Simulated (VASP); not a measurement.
# Li2O (Fm-3m) in VASP: notebook, part 2 of 2

VASP 6.6.1.

### 3 Single point, PBE

INCAR

```
SYSTEM = Li2O
  PREC = Accurate
  ENCUT = 750
  EDIFF = 1E-6
  ISMEAR = 0
  SIGMA = 0.018000000000000002
  LREAL = .False.
  LASPH = .True.
  NELM = 120
  ALGO = Normal
  ISIF = 2
  LWAVE = .False.
  LCHARG = .False.
  GGA = PE
  NBANDS = 13
  GGA_COMPAT = .False.
```

KPOINTS

```
regular mesh
0
Gamma
  10 10 10
  0 0 0
```

POSCAR

```
Li2O
1.0
    0.0000000000      2.3268543819      2.3268543819
    2.3268543819      0.0000000000      2.3268543819
    2.3268543819      2.3268543819      0.0000000000
O Li
1 2
Direct
    0.0000000000      0.0000000000      0.0000000000
    0.2500000000      0.2500000000      0.2500000000
    0.7500000000      0.7500000000      0.7500000000
```

Potentials or basis: VASP PAW PBE potentials, release 64 (O, Li_sv).

On the command line:

```console
> cat potpaw_PBE.64/O/POTCAR potpaw_PBE.64/Li_sv/POTCAR > POTCAR
> mpirun -np 1 vasp_std > vasp.out
```

OUTCAR:

```text
SYSTEM = Li2O
   PREC = Accurate
   ENCUT = 750
   EDIFF = 1E-6
   ISMEAR = 0
   LREAL = .False.
   LASPH = .True.
   NELM = 120
   ISIF = 2
   GGA = PE

 ion  position               nearest neighbor table
   1  0.000  0.000  0.000-   3 2.02   3 2.02   3 2.02   2 2.02   3 2.02   2 2.02   2 2.02   2 2.02

   2  0.250  0.250  0.250-   1 2.02   1 2.02   1 2.02   1 2.02   3 2.33   3 2.33   3 2.33   3 2.33
                             3 2.33   3 2.33
   3  0.750  0.750  0.750-   1 2.02   1 2.02   1 2.02   1 2.02   2 2.33   2 2.33   2 2.33   2 2.33
                             2 2.33   2 2.33

  LATTYP: Found a face centered cubic cell.
 ALAT       =     4.6537087638

  Lattice vectors:

 A1 = (   0.0000000000,   2.3268543819,   2.3268543819)
 A2 = (   2.3268543819,   0.0000000000,   2.3268543819)
 A3 = (   2.3268543819,   2.3268543819,   0.0000000000)

Analysis of symmetry for initial positions (statically):
=====================================================================
 Subroutine PRICEL returns:
 Original cell was already a primitive cell.

 Routine SETGRP: Setting up the symmetry group for a
 face centered cubic supercell.

 Subroutine GETGRP returns: Found 48 space group operations
 (whereof 48 operations were pure point group operations)
 out of a pool of 48 trial point group operations.

The static configuration has the point symmetry O_h .

Analysis of symmetry for dynamics (positions and initial velocities):
=====================================================================
 Subroutine PRICEL returns:
 Original cell was already a primitive cell.

 Routine SETGRP: Setting up the symmetry group for a
 face centered cubic supercell.

 Subroutine GETGRP returns: Found 48 space group operations
 (whereof 48 operations were pure point group operations)
 out of a pool of 48 trial point group operations.

The dynamic configuration has the point symmetry O_h .

 Subroutine INISYM returns: Found 48 space group operations
 (whereof 48 operations are pure point group operations),
 and found     1 'primitive' translations

----------------------------------------------------------------------------------------

                                     Primitive cell

  volume of cell :      25.1963

  direct lattice vectors                    reciprocal lattice vectors
     0.000000000  2.326854382  2.326854382    -0.214882377  0.214882377  0.214882377
     2.326854382  0.000000000  2.326854382     0.214882377 -0.214882377  0.214882377
     2.326854382  2.326854382  0.000000000     0.214882377  0.214882377 -0.214882377

  length of vectors
     3.290669025  3.290669025  3.290669025     0.372187194  0.372187194  0.372187194

  position of ions in fractional coordinates (direct lattice)
     0.000000000  0.000000000  0.000000000
     0.250000000  0.250000000  0.250000000
     0.750000000  0.750000000  0.750000000

  ion indices of the primitive-cell ions
   primitive index   ion index
                 1           1
                 2           2
                 3           3

----------------------------------------------------------------------------------------

 KPOINTS: regular mesh

Automatic generation of k-mesh.
 Grid dimensions read from file:
 generate k-points for:   10   10   10
[... 47 lines left out ...]
   number of dos      NEDOS =    301   number of ions     NIONS =      3
   total plane-waves  NPLWV =  27000
   dimension x,y,z NGX =    30 NGY =   30 NGZ =   30
   dimension x,y,z NGXF=    60 NGYF=   60 NGZF=   60
   ions per type =               1   2
   NGX,Y,Z   is equivalent  to a cutoff of  15.16, 15.16, 15.16 a.u.
   NGXF,Y,Z  is equivalent  to a cutoff of  30.31, 30.31, 30.31 a.u.
 SYSTEM =  Li2O
   PREC   = accura    normal or accurate (medium, high low for compatibility)
   ISTART =      0    job   : 0-new  1-cont  2-samecut
   ICHARG =      2    charge: 1-file 2-atom 10-const
   ISPIN  =      1    spin polarized calculation?
   LNONCOLLINEAR =      F non collinear calculations
   LSORBIT =      F    spin-orbit coupling
   LASPH  =      T    aspherical Exc in radial PAW
   ENCUT  =  750.0 eV  55.12 Ry    7.42 a.u.   7.35  7.35  7.35*2*pi/ulx,y,z
   NELM   =    120;   NELMIN=  2; NELMDL= -5     # of ELM steps
   EDIFF  = 0.1E-05   stopping-criterion for ELM
   LREAL  =      F    real-space projection
   EDIFFG = 0.1E-04   stopping-criterion for IOM
   NSW    =      0    number of steps for IOM
   IBRION =     -1    ionic relax: 0-MD 1-quasi-New 2-CG
   NFREE  =      0    steps in history (QN), initial steepest desc. (CG)
   ISIF   =      2    stress and relaxation
   ISYM   =      2    0-nonsym 1-usesym 2-fastsym
   POTIM  = 0.5000    time-step for ionic-motion
   TEBEG  =    0.0;   TEEND  =   0.0 temperature during run
   PSTRESS=    0.0 pullay stress
   NELECT =      12.0000    total number of electrons
   NUPDOWN=      -1.0000    fix difference up-down
   EMIN   =  10.00;   EMAX   =-10.00  energy-range for DOS
   EFERMI =   0.00;   METHOD = LEGACY
   ISMEAR =     0;   SIGMA  =   0.02  broadening in eV -4-tet -1-fermi 0-gaus
   EFERMI_NEDOS =   21; number of points for ismear=-14 and -15
   IALGO  =     38    algorithm
   IMIX   =      4    mixing-type and parameters
     AMIX     =   0.40;   BMIX     =  1.00
     AMIX_MAG =   1.60;   BMIX_MAG =  1.00
  volume/ion in A,a.u.               =       8.40        56.68
  Fermi-wavevector in a.u.,A,eV,Ry     =   1.278467  2.415951 22.238406  1.634477
  Thomas-Fermi vector in A             =   2.411008
   LORBIT       =      0    0 simple, 1 ext, 2 COOP (PROOUT), +10 PAW based schemes
   GGA     = PE    functional components
   LHFCALC =     F    Hartree Fock is set to
   AEXX    =    0.0000 exact exchange contribution
   IVDW    =     0    specifies the selected vdW correction
   LEPSILON=     F    determine dielectric tensor
   LRPA    =     F    only Hartree local field effects (RPA)
 non-spin polarized calculation
 Gauss-broadening in eV      SIGMA  =   0.02
  energy-cutoff  :      750.00
  volume of cell :       25.20
 maximum number of plane-waves:      1211
 NGX is ok and might be reduce to    30
   NGX = 15   NGY = 15   NGZ = 15

 number of electron      11.9999997 magnetization

 Free energy of the ion-electron system (eV)
  ---------------------------------------------------
  ext. energy  EPLUGINS =         0.00000000
  ---------------------------------------------------
  free energy    TOTEN  =       -14.35442421 eV

  energy without entropy =      -14.35442421  energy(sigma->0) =      -14.35442421

 E-fermi :   1.3948     XC(G=0):  -9.6599

 val. band max:        1.2184559175   @ k =   0.0000   0.0000   0.0000
 cond. band min:       6.1543378612   @ k =   0.5000   0.5000   0.0000
 fundamental gap:      4.9358819437
 Fermi energy:         1.3948404016

 k-point     1 :       0.0000    0.0000    0.0000
  band No.  band energies     occupation
      1     -41.8082      2.00000
      2     -41.5013      2.00000
      3     -14.1937      2.00000
      4       1.2185      2.00000
      5       1.2185      2.00000
      6       1.2185      2.00000
      7       6.3252      0.00000
      8      13.0285      0.00000
      9      13.0285      0.00000
     10      13.0285      0.00000
     11      19.9870      0.00000
     12      19.9870      0.00000
     13      19.9870      0.00000
[... 354 lines left out ...]
  band No.  band energies     occupation
      1     -41.7082      2.00000
      2     -41.5753      2.00000
      3     -13.9739      2.00000
      4      -0.4035      2.00000
      5       0.1636      2.00000
      6       0.2018      2.00000
      7       7.0232      0.00000
      8      13.6439      0.00000
      9      14.0650      0.00000
     10      15.1004      0.00000
     11      15.9455      0.00000
     12      22.0584      0.00000
     13      23.0867      0.00000

 [... further k-points ...]

------------------------ aborting loop because EDIFF is reached ----------------------------------------

  FORCE on cell =-STRESS in cart. coord.  units (eV):
  Direction    XX          YY          ZZ          XY          YZ          ZX
  --------------------------------------------------------------------------------------
  -------------------------------------------------------------------------------------
  Total       -0.2708559     -0.2708559     -0.2708559      0.0000000     -0.0000000     -0.0000000
  in kB      -17.2230974    -17.2230974    -17.2230974      0.0000000     -0.0000000     -0.0000000
  external PRESSURE =     -17.2230974 kB  Pullay stress =       0.0000000 kB

 VOLUME and BASIS-vectors are now :
 -----------------------------------------------------------------------------
  energy-cutoff  :      750.00
  volume of cell :       25.20
      direct lattice vectors                 reciprocal lattice vectors
     0.000000000  2.326854382  2.326854382    -0.214882377  0.214882377  0.214882377
     2.326854382  0.000000000  2.326854382     0.214882377 -0.214882377  0.214882377
     2.326854382  2.326854382  0.000000000     0.214882377  0.214882377 -0.214882377

 POSITION                                       TOTAL-FORCE (eV/Angst)
 -----------------------------------------------------------------------------------
      0.00000      0.00000      0.00000        -0.000000      0.000000      0.000000
      1.16343      1.16343      1.16343         0.000000     -0.000000     -0.000000
      3.49028      3.49028      3.49028         0.000000      0.000000      0.000000
 -----------------------------------------------------------------------------------
    total drift:                                0.000000     -0.000000      0.000000

  FREE ENERGIE OF THE ION-ELECTRON SYSTEM (eV)
  ---------------------------------------------------
  free  energy   TOTEN  =       -14.3544242078 eV

  energy  without entropy=      -14.3544242078  energy(sigma->0) =      -14.35442421
```

OSZICAR:

```text
N       E                     dE             d eps       ncg     rms          rms(c)
DAV:   1     0.553245600649E+02    0.55325E+02   -0.70930E+03  1222   0.128E+03
DAV:   2    -0.101450851133E+02   -0.65470E+02   -0.62442E+02  1478   0.262E+02
DAV:   3    -0.160339523721E+02   -0.58889E+01   -0.58362E+01  2294   0.561E+01
DAV:   4    -0.161251809610E+02   -0.91229E-01   -0.91222E-01  1409   0.739E+00
DAV:   5    -0.161257289072E+02   -0.54795E-03   -0.54794E-03  1727   0.528E-01    0.746E+00
DAV:   6    -0.143944911125E+02    0.17312E+01   -0.84942E+00  1292   0.153E+01    0.289E+00
DAV:   7    -0.143577553259E+02    0.36736E-01   -0.20384E-01  1507   0.308E+00    0.150E+00
DAV:   8    -0.143561862357E+02    0.15691E-02   -0.70971E-02  1497   0.262E+00    0.455E-01
DAV:   9    -0.143540313464E+02    0.21549E-02   -0.60332E-03  1526   0.653E-01    0.140E-01
DAV:  10    -0.143544513558E+02   -0.42001E-03   -0.96799E-04  1432   0.239E-01    0.588E-02
DAV:  11    -0.143544222856E+02    0.29070E-04   -0.51610E-05  1599   0.776E-02    0.136E-02
DAV:  12    -0.143544245373E+02   -0.22517E-05   -0.65833E-06  1531   0.252E-02    0.635E-03
DAV:  13    -0.143544242078E+02    0.32947E-06   -0.26073E-06  1532   0.137E-02
   1 F= -.14354424E+02 E0= -.14354424E+02  d E =-.604533E-46
```

stdout:

```text
POSCAR found type information on POSCAR O Li
 POSCAR found :  2 types and       3 ions
 scaLAPACK will be used
 LDA part: xc-table for (Slater+PW92), standard interpolation
 POSCAR, INCAR and KPOINTS ok, starting setup
 FFT: planning ... GRIDC
 FFT: planning ... GRID_SOFT
 FFT: planning ... GRID
 WAVECAR not read
 entering main loop
```

Run time: 40 s. Hardware: 1 thread of Intel Xeon 8259CL, shared host; peak memory 0.17 GiB.

Results:

- Free energy: -14.3544 eV
- Pressure: -1.7 GPa
- Band gap on the k mesh: 4.94 eV, indirect (least direct gap 5.11 eV)

A k mesh can miss the band edges. As with any semilocal functional, this PBE gap is likely too small.

### 4 Single point, PBE

INCAR

```
PREC     = Accurate       # precision mode
ENCUT    = 750            # plane-wave cutoff, eV
EDIFF    = 1E-6           # SCF threshold, eV
ISMEAR   = 0              # smearing method
SIGMA    = 0.019000000000000003 # smearing width, eV
LREAL    = F              # projectors in reciprocal space
LASPH    = T              # aspherical terms in the spheres
NELM     = 120            # most SCF steps
ALGO     = Normal         # electronic algorithm
ISIF     = 2              # what is computed and relaxed
LWAVE    = F              # write WAVECAR
LCHARG   = T              # write CHGCAR
GGA      = PE             # functional
LELF     = T              # ELF
LVHAR    = T            
NBANDS   = 13             # bands
GGA_COMPAT= F
```

KPOINTS

```
Automatic mesh
0
Gamma
  10 10 10
```

POSCAR is that of step 3.

Potentials or basis: VASP PAW PBE potentials, release 64 (O, Li_sv).

On the command line:

```console
> cat potpaw_PBE.64/O/POTCAR potpaw_PBE.64/Li_sv/POTCAR > POTCAR
> mpirun -np 1 vasp_std > vasp.out
```

OUTCAR:

```text
PREC = Accurate
   ENCUT = 750
   EDIFF = 1E-6
   ISMEAR = 0
   LREAL = F
   LASPH = T
   NELM = 120
   ISIF = 2
   GGA = PE

 ion  position               nearest neighbor table
   1  0.000  0.000  0.000-   3 2.02   3 2.02   3 2.02   2 2.02   3 2.02   2 2.02   2 2.02   2 2.02

   2  0.250  0.250  0.250-   1 2.02   1 2.02   1 2.02   1 2.02   3 2.33   3 2.33   3 2.33   3 2.33
                             3 2.33   3 2.33
   3  0.750  0.750  0.750-   1 2.02   1 2.02   1 2.02   1 2.02   2 2.33   2 2.33   2 2.33   2 2.33
                             2 2.33   2 2.33

[... 581 lines left out ...]
  FORCE on cell =-STRESS in cart. coord.  units (eV):
  Direction    XX          YY          ZZ          XY          YZ          ZX
  --------------------------------------------------------------------------------------
  -------------------------------------------------------------------------------------
  Total       -0.2708559     -0.2708559     -0.2708559      0.0000000     -0.0000000      0.0000000
  in kB      -17.2230974    -17.2230974    -17.2230974      0.0000000     -0.0000000      0.0000000
  external PRESSURE =     -17.2230974 kB  Pullay stress =       0.0000000 kB

 VOLUME and BASIS-vectors are now :
 -----------------------------------------------------------------------------
  energy-cutoff  :      750.00
  volume of cell :       25.20
      direct lattice vectors                 reciprocal lattice vectors
     0.000000000  2.326854382  2.326854382    -0.214882377  0.214882377  0.214882377
     2.326854382  0.000000000  2.326854382     0.214882377 -0.214882377  0.214882377
     2.326854382  2.326854382  0.000000000     0.214882377  0.214882377 -0.214882377

 POSITION                                       TOTAL-FORCE (eV/Angst)
 -----------------------------------------------------------------------------------
      0.00000      0.00000      0.00000         0.000000     -0.000000     -0.000000
      1.16343      1.16343      1.16343        -0.000000     -0.000000     -0.000000
      3.49028      3.49028      3.49028         0.000000      0.000000      0.000000
 -----------------------------------------------------------------------------------
    total drift:                                0.000000     -0.000000      0.000000

  FREE ENERGIE OF THE ION-ELECTRON SYSTEM (eV)
  ---------------------------------------------------
  free  energy   TOTEN  =       -14.3544242078 eV

  energy  without entropy=      -14.3544242078  energy(sigma->0) =      -14.35442421
```

OSZICAR:

```text
N       E                     dE             d eps       ncg     rms          rms(c)
DAV:   1     0.553245475330E+02    0.55325E+02   -0.70930E+03  1222   0.128E+03
DAV:   2    -0.101450851133E+02   -0.65470E+02   -0.62443E+02  1478   0.262E+02
DAV:   3    -0.160339523721E+02   -0.58889E+01   -0.58362E+01  2294   0.561E+01
DAV:   4    -0.161251809610E+02   -0.91229E-01   -0.91222E-01  1409   0.739E+00
DAV:   5    -0.161257289071E+02   -0.54795E-03   -0.54794E-03  1727   0.528E-01    0.746E+00
DAV:   6    -0.143944911125E+02    0.17312E+01   -0.84942E+00  1292   0.153E+01    0.289E+00
DAV:   7    -0.143577553260E+02    0.36736E-01   -0.20384E-01  1507   0.308E+00    0.150E+00
DAV:   8    -0.143561862357E+02    0.15691E-02   -0.70971E-02  1497   0.262E+00    0.455E-01
DAV:   9    -0.143540313464E+02    0.21549E-02   -0.60332E-03  1526   0.653E-01    0.140E-01
DAV:  10    -0.143544513558E+02   -0.42001E-03   -0.96799E-04  1432   0.239E-01    0.588E-02
DAV:  11    -0.143544222856E+02    0.29070E-04   -0.51610E-05  1599   0.776E-02    0.136E-02
DAV:  12    -0.143544245373E+02   -0.22517E-05   -0.65833E-06  1531   0.252E-02    0.635E-03
DAV:  13    -0.143544242078E+02    0.32943E-06   -0.26073E-06  1532   0.137E-02
   1 F= -.14354424E+02 E0= -.14354424E+02  d E =-.119980E-41
```

stdout:

```text
POSCAR found type information on POSCAR O Li
 POSCAR found :  2 types and       3 ions
 scaLAPACK will be used
 LDA part: xc-table for (Slater+PW92), standard interpolation
 POSCAR, INCAR and KPOINTS ok, starting setup
 FFT: planning ... GRIDC
 FFT: planning ... GRID_SOFT
 FFT: planning ... GRID
 WAVECAR not read
 entering main loop
```

It took 43 s on 1 thread of Intel Xeon 8259CL, shared host; peak memory 0.17 GiB.

Results:

* Free energy: -14.3544 eV
* Pressure: -1.7 GPa
* Band gap on the k mesh: 4.94 eV, indirect (least direct gap 5.11 eV)

A k mesh can miss the band edges. Expect the measured gap to be larger: semilocal functionals such as PBE lack the derivative discontinuity.

### 5 The runs side by side

```tsv
smearing	gap on the mesh (eV)	pressure (GPa)
gaussian 0.017 eV	4.94	-1.7
gaussian 0.018 eV	4.94	-1.7
gaussian 0.019 eV	4.94	-1.7
```

Alike in all rows: task single point; level PBE; potentials or basis VASP PAW PBE potentials, release 64 (O, Li_sv); no spin polarisation; cell as given; k mesh 10 × 10 × 10; cutoff (eV) 750.

On the cell as given the gap runs from 4.94 eV (PBE) to 4.94 eV (PBE).

Absolute energies hang on the potentials; compare differences alone.
